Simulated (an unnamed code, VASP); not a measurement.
# One calculation of Na2S, two programs

The input INCAR:

```
SYSTEM = Na2S
  PREC = Accurate
  ENCUT = 500
  EDIFF = 1E-6
  ISMEAR = -1
  SIGMA = 0.05
  LREAL = .False.
  LASPH = .True.
  NELM = 120
  ALGO = Normal
  ISIF = 2
  LWAVE = .False.
  LCHARG = .False.
  GGA = PS
  NBANDS = 17
  GGA_COMPAT = .False.
```

The input KPOINTS:

```
Automatic mesh
0
Gamma
  7 7 7
  0 0 0
```

Contents of POSCAR:

```
Na2S
1.0
    0.0000000000      3.2066751269      3.2066751269
    3.2066751269      0.0000000000      3.2066751269
    3.2066751269      3.2066751269      0.0000000000
S Na
1 2
Direct
    0.0000000000      0.0000000000      0.0000000000
    0.7500000000      0.7500000000      0.7500000000
    0.2500000000      0.2500000000      0.2500000000
```

The input input.yaml:

```yaml
crystal:
  lattice:
    - [0.0, 3.2066751269, 3.2066751269]
    - [3.2066751269, 0.0, 3.2066751269]
    - [3.2066751269, 3.2066751269, 0.0]
  atoms:
    - { symbol: S, position: [0.0, 0.0, 0.0] }
    - { symbol: Na, position: [0.75, 0.75, 0.75] }
    - { symbol: Na, position: [0.25, 0.25, 0.25] }
kpoints:
  mp_grid: { grid: [7, 7, 7] }
scf:
  occupations: { method: fermi_dirac, width: 0.05 }
hamiltonian:
  xc: pbesol
  pseudopotentials: { kind: all_electron, lapw: { basis_error: 0.001 } }
output:
  forces: true
  stress: true
  eigenvalues: true
```

Change from the starting cell: volume scaled by 0.94.

Alike in both runs: task single point; functional PBEsol; k mesh 7 × 7 × 7; occupations fermi-dirac, width 0.05 eV; no spin polarisation.

```csv
,VASP,unnamed code
version,VASP 6.6.1,unnamed code
potentials or method,"VASP PAW PBE potentials, release 64 (S, Na_pv), cutoff 500 eV","all-electron LAPW, scalar-relativistic"
```

```csv
,VASP,unnamed code,unnamed code less VASP
gap on the k mesh at the Fermi level (eV),2.56,2.56,+0.005
least direct gap on the mesh (eV),2.56,2.56,+0.005
pressure (GPa),1.4,1.3,-0.05
```

VASP's potentials were made for PBE, not for PBEsol. The unnamed code ran all-electron here, and VASP with PAW potentials.

Time and hardware:

- unnamed code: 1.5 s of wall time on 2 threads of an Intel Xeon Platinum 8488C (Sapphire Rapids), started by `dft run input.yaml --threads 2 --pin off --max-ram 8192MiB --backend cpu --events-out ev --progress --plain --runs-dir out`.

Each run was timed once on a shared host, so it is rough. A run may also have computed things that aren't shown. The unnamed code was a development build. These times show the scale of the cost.
